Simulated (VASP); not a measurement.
# TiAl3 (Immm) in VASP: notebook

The runs below take TiAl3 through single point, with PBE.

Program: VASP 6.6.1. These are calculated values, not measurements. Logs are shortened: lines on timing, memory, paths and dates and some standing lists are left out, and cuts for length are marked.

## (1) The cell of the first run

The structure is orthorhombic, space group Immm (No. 71). Conventional cell: a = 3.692 Å, b = 3.845 Å, c = 8.623 Å, α = 90.00°, β = 90.00°, γ = 90.00°. Ti (site symmetry mmm) has 12 Al at 2.67 to 2.89 Å within 3.5 Å. Within 3.5 Å of Al (site symmetry mmm) lie 4 Ti at 2.67 Å and 8 Al at 2.84 to 2.89 Å. Within 3.5 Å of Al (site symmetry mm2) lie 8 Al at 2.67 to 2.89 Å and 4 Ti at 2.84 to 2.89 Å.

## (2) Single point, PBE (strain -0.0400 x Voigt [0, 1, 0, 0, 0, 0])

INCAR

```
SYSTEM = TiAl3
PREC     = Accurate       ! precision mode
ENCUT    = 520            ! plane-wave cutoff, eV
EDIFF    = 1E-6           ! SCF threshold, eV
ISMEAR   = 0              ! smearing method
SIGMA    = 0.15           ! smearing width, eV
LREAL    = .FALSE.        ! projectors in reciprocal space
LASPH    = .TRUE.         ! aspherical terms in the spheres
NELM     = 60             ! most SCF steps
ALGO     = Fast           ! electronic algorithm
ISIF     = 2              ! what is computed and relaxed
LWAVE    = .FALSE.        ! write WAVECAR
LCHARG   = .FALSE.        ! write CHGCAR
GGA      = PE             ! functional
NBANDS   = 18             ! bands
```

KPOINTS

```
Automatic mesh
0
G
  18 18 18
  0 0 0
```

POSCAR

```
TiAl3
1.0
   -1.9226734292      1.8457664920      4.3114047966
    1.9226734292     -1.8457664920      4.3114047966
    1.9226734292      1.8457664920     -4.3114047966
Ti Al
1 3
Direct
    0.0000000000      0.0000000000      0.0000000000
    0.5000000000      0.5000000000      0.0000000000
    0.7500000000      0.2500000000      0.5000000000
    0.2500000000      0.7500000000      0.5000000000
```

Potentials or basis: VASP PAW PBE potentials, release 64 (Ti_sv, Al).

Launch:

```bash
> cat potpaw_PBE.64/Ti_sv/POTCAR potpaw_PBE.64/Al/POTCAR > POTCAR
> mpirun -np 1 vasp_std > vasp.out
```

OUTCAR:

```text
SYSTEM = TiAl3
   PREC = Accurate
   ENCUT = 520
   EDIFF = 1E-6
   ISMEAR = 0
   LREAL = .FALSE.
   LASPH = .TRUE.
   NELM = 60
   ISIF = 2
   GGA = PE

 ion  position               nearest neighbor table
   1  0.000  0.000  0.000-   2 2.67   2 2.67   2 2.67   2 2.67   3 2.84   4 2.84   4 2.84   3 2.84
                             3 2.89   3 2.89   4 2.89   4 2.89
   2  0.500  0.500  0.000-   1 2.67   1 2.67   1 2.67   1 2.67   4 2.84   3 2.84   3 2.84   4 2.84
                             4 2.89   3 2.89   3 2.89   4 2.89
   3  0.750  0.250  0.500-   4 2.67   4 2.67   4 2.67   4 2.67   2 2.84   1 2.84   1 2.84   2 2.84
                             2 2.89   1 2.89   1 2.89   2 2.89
   4  0.250  0.750  0.500-   3 2.67   3 2.67   3 2.67   3 2.67   1 2.84   2 2.84   2 2.84   1 2.84
                             1 2.89   1 2.89   2 2.89   2 2.89

  LATTYP: Found a body centered orthorhombic cell.
 ALAT       =     3.6915329840
 B/A-ratio  =     1.0416666667
 C/A-ratio  =     2.3358343622

  Lattice vectors:

 A1 = (   1.9226734292,  -1.8457664920,  -4.3114047966)
 A2 = (  -1.9226734292,   1.8457664920,  -4.3114047966)
 A3 = (   1.9226734292,   1.8457664920,   4.3114047966)

Analysis of symmetry for initial positions (statically):
=====================================================================
 Subroutine PRICEL returns:
 Original cell was already a primitive cell.

 Routine SETGRP: Setting up the symmetry group for a
 body centered orthorhombic supercell.

 Subroutine GETGRP returns: Found  8 space group operations
 (whereof  8 operations were pure point group operations)
 out of a pool of  8 trial point group operations.

The static configuration has the point symmetry D_2h.

Analysis of symmetry for dynamics (positions and initial velocities):
=====================================================================
 Subroutine PRICEL returns:
 Original cell was already a primitive cell.

 Routine SETGRP: Setting up the symmetry group for a
 body centered orthorhombic supercell.

 Subroutine GETGRP returns: Found  8 space group operations
 (whereof  8 operations were pure point group operations)
 out of a pool of  8 trial point group operations.

The dynamic configuration has the point symmetry D_2h.

 Subroutine INISYM returns: Found  8 space group operations
 (whereof  8 operations are pure point group operations),
 and found     1 'primitive' translations

----------------------------------------------------------------------------------------

                                     Primitive cell

  volume of cell :      61.2014

  direct lattice vectors                    reciprocal lattice vectors
    -1.922673429  1.845766492  4.311404797     0.000000000  0.270890171  0.115971481
     1.922673429 -1.845766492  4.311404797     0.260054564  0.000000000  0.115971481
     1.922673429  1.845766492 -4.311404797     0.260054564  0.270890171  0.000000000

  length of vectors
     5.068701844  5.068701844  5.068701844     0.294670781  0.284741568  0.375512797

  position of ions in fractional coordinates (direct lattice)
     0.000000000  0.000000000  0.000000000
     0.500000000  0.500000000  0.000000000
     0.750000000  0.250000000  0.500000000
     0.250000000  0.750000000  0.500000000

  ion indices of the primitive-cell ions
   primitive index   ion index
                 1           1
                 2           2
                 3           3
                 4           4

----------------------------------------------------------------------------------------

 KPOINTS: Automatic mesh

Automatic generation of k-mesh.
 Grid dimensions read from file:
 generate k-points for:   18   18   18

 Generating k-lattice:

  Cartesian coordinates                     Fractional coordinates (reciprocal lattice)
     0.000000000  0.015049454  0.006442860     0.055555556 -0.000000000  0.000000000
     0.014447476  0.000000000  0.006442860    -0.000000000  0.055555556  0.000000000
     0.014447476  0.015049454  0.000000000     0.000000000  0.000000000  0.055555556

  Length of vectors
     0.016370599  0.015818976  0.020861822

  Shift w.r.t. Gamma in fractional coordinates (k-lattice)
     0.000000000  0.000000000  0.000000000

 Subroutine IBZKPT returns following result:
 ===========================================

 Found    865 irreducible k-points:

 Following reciprocal coordinates:
            Coordinates               Weight
  0.000000  0.000000  0.000000      1.000000
  0.055556  0.000000 -0.000000      4.000000
  0.111111  0.000000 -0.000000      4.000000
  0.166667 -0.000000  0.000000      4.000000
  0.222222  0.000000  0.000000      4.000000
  0.277778  0.000000  0.000000      4.000000
[... 16 lines left out ...]
 -0.333333  0.055556  0.000000      8.000000
 -0.277778  0.055556 -0.000000      8.000000
 [... further k-points ...]
   k-points           NKPTS =    865   k-points in BZ     NKDIM =    865   number of bands    NBANDS=     18
   number of dos      NEDOS =    301   number of ions     NIONS =      4
   total plane-waves  NPLWV =  64000
   dimension x,y,z NGX =    40 NGY =   40 NGZ =   40
   dimension x,y,z NGXF=    80 NGYF=   80 NGZF=   80
   ions per type =               1   3
   NGX,Y,Z   is equivalent  to a cutoff of  13.12, 13.12, 13.12 a.u.
   NGXF,Y,Z  is equivalent  to a cutoff of  26.24, 26.24, 26.24 a.u.
 SYSTEM =  TiAl3
   PREC   = accura    normal or accurate (medium, high low for compatibility)
   ISTART =      0    job   : 0-new  1-cont  2-samecut
   ICHARG =      2    charge: 1-file 2-atom 10-const
   ISPIN  =      1    spin polarized calculation?
   LNONCOLLINEAR =      F non collinear calculations
   LSORBIT =      F    spin-orbit coupling
   LASPH  =      T    aspherical Exc in radial PAW
   ENCUT  =  520.0 eV  38.22 Ry    6.18 a.u.   9.42  9.42  9.42*2*pi/ulx,y,z
   NELM   =     60;   NELMIN=  2; NELMDL= -5     # of ELM steps
   EDIFF  = 0.1E-05   stopping-criterion for ELM
   LREAL  =      F    real-space projection
   EDIFFG = 0.1E-04   stopping-criterion for IOM
   NSW    =      0    number of steps for IOM
   IBRION =     -1    ionic relax: 0-MD 1-quasi-New 2-CG
   NFREE  =      0    steps in history (QN), initial steepest desc. (CG)
   ISIF   =      2    stress and relaxation
   ISYM   =      2    0-nonsym 1-usesym 2-fastsym
   POTIM  = 0.5000    time-step for ionic-motion
   TEBEG  =    0.0;   TEEND  =   0.0 temperature during run
   PSTRESS=    0.0 pullay stress
   NELECT =      21.0000    total number of electrons
   NUPDOWN=      -1.0000    fix difference up-down
   EMIN   =  10.00;   EMAX   =-10.00  energy-range for DOS
   EFERMI =   0.00;   METHOD = LEGACY
   ISMEAR =     0;   SIGMA  =   0.15  broadening in eV -4-tet -1-fermi 0-gaus
   EFERMI_NEDOS =   21; number of points for ismear=-14 and -15
   IALGO  =     68    algorithm
   IMIX   =      4    mixing-type and parameters
     AMIX     =   0.40;   BMIX     =  1.00
     AMIX_MAG =   1.60;   BMIX_MAG =  1.00
  volume/ion in A,a.u.               =      15.30       103.25
  Fermi-wavevector in a.u.,A,eV,Ry     =   1.146113  2.165840 17.872284  1.313576
  Thomas-Fermi vector in A             =   2.282799
   LORBIT       =      0    0 simple, 1 ext, 2 COOP (PROOUT), +10 PAW based schemes
   GGA     = PE    functional components
   LHFCALC =     F    Hartree Fock is set to
   AEXX    =    0.0000 exact exchange contribution
   IVDW    =     0    specifies the selected vdW correction
   LEPSILON=     F    determine dielectric tensor
   LRPA    =     F    only Hartree local field effects (RPA)
 non-spin polarized calculation
 RMM-DIIS sequential band-by-band and
 Gauss-broadening in eV      SIGMA  =   0.15
  energy-cutoff  :      520.00
  volume of cell :       61.20
 maximum number of plane-waves:      1667
 NGX is ok and might be reduce to    40

 number of electron      21.0000001 magnetization

 Free energy of the ion-electron system (eV)
  ---------------------------------------------------
  ext. energy  EPLUGINS =         0.00000000
  ---------------------------------------------------
  free energy    TOTEN  =       -20.60587679 eV

  energy without entropy =      -20.58843761  energy(sigma->0) =      -20.59715720

 E-fermi :   8.5950     XC(G=0): -10.8810

 val. band max:        8.5940571963   @ k =  -0.4444  -0.4444   0.2778
 cond. band min:       8.5952270042   @ k =   0.0556   0.3333   0.0556
 fundamental gap:      0.0011698079
 Fermi energy:         8.5950199155

 k-point     1 :       0.0000    0.0000    0.0000
  band No.  band energies     occupation
      1     -47.7879      2.00000
      2     -24.1255      2.00000
      3     -24.0880      2.00000
      4     -24.0395      2.00000
      5      -1.6621      2.00000
      6       5.5245      2.00000
[... 10 lines left out ...]
     17      12.3853      0.00000
     18      12.5970      0.00000

 k-point     2 :       0.0556    0.0000   -0.0000
  band No.  band energies     occupation
      1     -47.7878      2.00000
      2     -24.1254      2.00000
      3     -24.0893      2.00000
      4     -24.0395      2.00000
      5      -1.6211      2.00000
      6       5.3054      2.00000
[... 10 lines left out ...]
     17      12.4022      0.00000
     18      12.9200      0.00000

 k-point     3 :       0.1111    0.0000   -0.0000
  band No.  band energies     occupation
      1     -47.7876      2.00000
      2     -24.1251      2.00000
      3     -24.0928      2.00000
      4     -24.0392      2.00000
      5      -1.4985      2.00000
      6       5.0324      2.00000
[... 10 lines left out ...]
     17      12.4370      0.00000
     18      13.6422      0.00000

 k-point     4 :       0.1667   -0.0000    0.0000
  band No.  band energies     occupation
      1     -47.7873      2.00000
      2     -24.1247      2.00000
      3     -24.0982      2.00000
      4     -24.0389      2.00000
      5      -1.2956      2.00000
      6       4.7770      2.00000
[... 375 lines left out ...]
      4     -24.0371      2.00000
      5       0.2256      2.00000
      6       2.9505      2.00000
[... 10 lines left out ...]
     17      13.5497      0.00000
     18      14.0339      0.00000

 k-point    23 :      -0.3333    0.0556    0.0000
  band No.  band energies     occupation
      1     -47.7862      2.00000
      2     -24.1240      2.00000
      3     -24.1185      2.00000
      4     -24.0374      2.00000
      5      -0.2610      2.00000
      6       3.6421      2.00000
[... 10 lines left out ...]
     17      13.4050      0.00000
     18      13.7502      0.00000

 k-point    24 :      -0.2778    0.0556   -0.0000
  band No.  band energies     occupation
      1     -47.7865      2.00000
      2     -24.1245      2.00000
      3     -24.1119      2.00000
      4     -24.0378      2.00000
      5      -0.6796      2.00000
      6       4.2759      2.00000
[... 10 lines left out ...]
     17      12.9870      0.00000
     18      13.8354      0.00000

 [... further k-points ...]
[... 5 lines left out ...]
  --------------------------------------------------------------------------------------
  -------------------------------------------------------------------------------------
  Total        1.5329831      3.1648145      0.7771632     -0.0000000      0.0000000      0.0000000
  in kB       40.1316366     82.8510021     20.3451883     -0.0000000      0.0000000      0.0000000
  external PRESSURE =      47.7759424 kB  Pullay stress =       0.0000000 kB

 VOLUME and BASIS-vectors are now :
 -----------------------------------------------------------------------------
  energy-cutoff  :      520.00
  volume of cell :       61.20
      direct lattice vectors                 reciprocal lattice vectors
    -1.922673429  1.845766492  4.311404797     0.000000000  0.270890171  0.115971481
     1.922673429 -1.845766492  4.311404797     0.260054564  0.000000000  0.115971481
     1.922673429  1.845766492 -4.311404797     0.260054564  0.270890171  0.000000000

 POSITION                                       TOTAL-FORCE (eV/Angst)
 -----------------------------------------------------------------------------------
      0.00000      0.00000      0.00000        -0.000000      0.000000     -0.000000
      0.00000      0.00000      4.31140        -0.000000      0.000000     -0.000000
     -0.00000      1.84577      2.15570         0.000000      0.000000     -0.020516
      1.92267      0.00000      2.15570        -0.000000     -0.000000      0.020516
 -----------------------------------------------------------------------------------
    total drift:                               -0.000000     -0.000000     -0.000000

  FREE ENERGIE OF THE ION-ELECTRON SYSTEM (eV)
  ---------------------------------------------------
  free  energy   TOTEN  =       -20.6058767906 eV

  energy  without entropy=      -20.5884376053  energy(sigma->0) =      -20.59715720
```

Wall time 55 min (1 thread of Intel Xeon 8259CL, shared host); peak memory 0.97 GiB.

Results:

- Free energy: -20.6059 eV
- Pressure: 4.8 GPa
- Largest force: 0.021 eV/Å
- Band gap on the k mesh: zero (an odd number of electrons rules out a gap without spin polarisation)

Forces on the atoms (eV/Å):
```
Ti   0.000  0.000  0.000
Al   0.000  0.000  0.000
Al   0.000  0.000 -0.021
Al   0.000  0.000  0.021
```

Caveat: the cell differs from its parent crystal (strain -0.0400 x Voigt [0, 1, 0, 0, 0, 0]); the stress differs along the axes, from 2 to 8 GPa.

## (3) Single point, PBE (strain +0.0100 x Voigt [0, 1, 0, 0, 0, 0])

INCAR

```
  ALGO = Fast
  EDIFF = 1E-6
  ENCUT = 520
  GGA = PE
  ISIF = 2
  ISMEAR = 0
  LASPH = T
  LCHARG = T
  LELF = T
  LREAL = F
  LVHAR = T
  LWAVE = F
  NBANDS = 18
  NELM = 100
  PREC = Accurate
  SIGMA = 0.15
```

KPOINTS

```
k-points
0
Gamma
  18 18 18
```

POSCAR

```
TiAl3
1.0
   -1.9226734292      1.9419001635      4.3114047966
    1.9226734292     -1.9419001635      4.3114047966
    1.9226734292      1.9419001635     -4.3114047966
Ti Al
1 3
Direct
    0.0000000000      0.0000000000      0.0000000000
    0.5000000000      0.5000000000      0.0000000000
    0.7500000000      0.2500000000      0.5000000000
    0.2500000000      0.7500000000      0.5000000000
```

Potentials or basis: VASP PAW PBE potentials, release 64 (Ti_sv, Al).

Launch:

```bash
> cat potpaw_PBE.64/Ti_sv/POTCAR potpaw_PBE.64/Al/POTCAR > POTCAR
> mpirun -np 1 vasp_std > vasp.out
```

Wall time 76 min (1 thread of AMD EPYC 7R13 (Zen 3), shared host); peak memory 0.96 GiB.

Results (log left out):

```
Free energy            : -20.6673 eV
Pressure               : -1.2 GPa
Largest force          : 0.005 eV/Å
Band gap on the k mesh : zero (an odd number of electrons rules out a gap without spin polarisation)
```

Forces on the atoms (eV/Å):
```
Ti   0.000  0.000  0.000
Al   0.000  0.000  0.000
Al   0.000  0.000  0.005
Al   0.000  0.000 -0.005
```

Stress tensor (GPa, compression positive):
```
-0.98  0.00  0.00
 0.00 -2.06  0.00
 0.00  0.00 -0.68
```

Levels at points of the mesh, in eV from the Fermi level:
```csv
k point,band 7,band 8,band 9,band 10,band 11,band 12,band 13,band 14,band 15,band 16
"(0.00, 0.00, 0.00)",-2.57,-1.36,-1.28,-1.16,0.80,1.59,1.74,2.14,2.34,3.67
"(0.50, 0.00, 0.00)",-3.55,-2.97,-1.01,-0.23,0.50,1.69,2.09,2.65,3.14,4.39
"(0.00, 0.50, 0.00)",-3.54,-2.92,-1.10,-0.25,0.46,1.78,1.96,2.63,3.02,4.34
"(0.50, 0.50, 0.00)",-4.35,-3.70,-2.70,-2.18,-0.96,1.69,1.88,2.67,2.75,3.08
"(0.50, 0.50, 0.50)",-1.98,-1.04,-0.88,-0.22,0.67,0.71,0.92,3.02,4.51,5.94
```

Caveat: the cell differs from its parent crystal (strain +0.0100 x Voigt [0, 1, 0, 0, 0, 0]).
